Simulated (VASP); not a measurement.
Write the native input for VASP 6.6.1 that does the following.

```yaml
Task: single point
Functional: PBE
Potentials_or_basis: VASP PAW PBE potentials, release 64 (Cd, C)
Cutoff: 520 eV
k_mesh: 4 × 4 × 4
Occupations: gaussian, width 0.1 eV
Spin: no spin polarisation
Dipole_correction: no
Further_INCAR_settings: ALGO = Normal; EDIFF = 1e-06; NBANDS = 22
```

The structure of CdC4 lies in POSCAR:

```
CdC4
1.0
    4.0116283300      0.0000000000      0.0000000000
    0.0000000000      4.0116283300      0.0000000000
    0.0000000000      0.0000000000      4.0116283300
Cd C
1 4
Direct
    0.5000000000      0.5000000000      0.5000000000
    0.5000000000      0.0000000000      0.0000000000
    0.0000000000      0.5000000000      0.0000000000
    0.0000000000      0.0000000000      0.5000000000
    0.0000000000      0.0000000000      0.0000000000
```

The cell was generated, and may not be a known phase.

These files were run (other wordings do the same):

INCAR

```
SYSTEM = CdC4
ALGO     = Normal         ! electronic algorithm
EDIFF    = 1E-6           ! SCF threshold, eV
ENCUT    = 520            ! plane-wave cutoff, eV
GGA      = PE             ! functional
ISIF     = 2              ! what is computed and relaxed
ISMEAR   = 0              ! smearing method
LASPH    = .TRUE.         ! aspherical terms in the spheres
LCHARG   = .FALSE.        ! write CHGCAR
LREAL    = .FALSE.        ! projectors in reciprocal space
LWAVE    = .FALSE.        ! write WAVECAR
NBANDS   = 22             ! bands
NELM     = 80             ! most SCF steps
PREC     = Accurate       ! precision mode
SIGMA    = 0.1            ! smearing width, eV
```

KPOINTS

```
k-points
0
G
  4 4 4
  0 0 0
```

Potentials or basis: VASP PAW PBE potentials, release 64 (Cd, C).

The run is started by

```console
$ cat potpaw_PBE.64/Cd/POTCAR potpaw_PBE.64/C/POTCAR > POTCAR
$ mpirun -np 1 vasp_std > vasp.out
```

It gave:

```json
{
 "Pressure": "-22.1 GPa",
 "Band gap on the k mesh": "zero (bands 14 and 15 overlap by 2.04 eV)"
}
```

Caveat: the k points lie up to 0.39 Å⁻¹ apart, too coarse for converged energies and pressures of a metal.

It took 6.8 s on 1 thread of Intel(R) Xeon(R) 6975P-C (Granite Rapids), with other jobs on the host, peak memory 0.16 GiB.
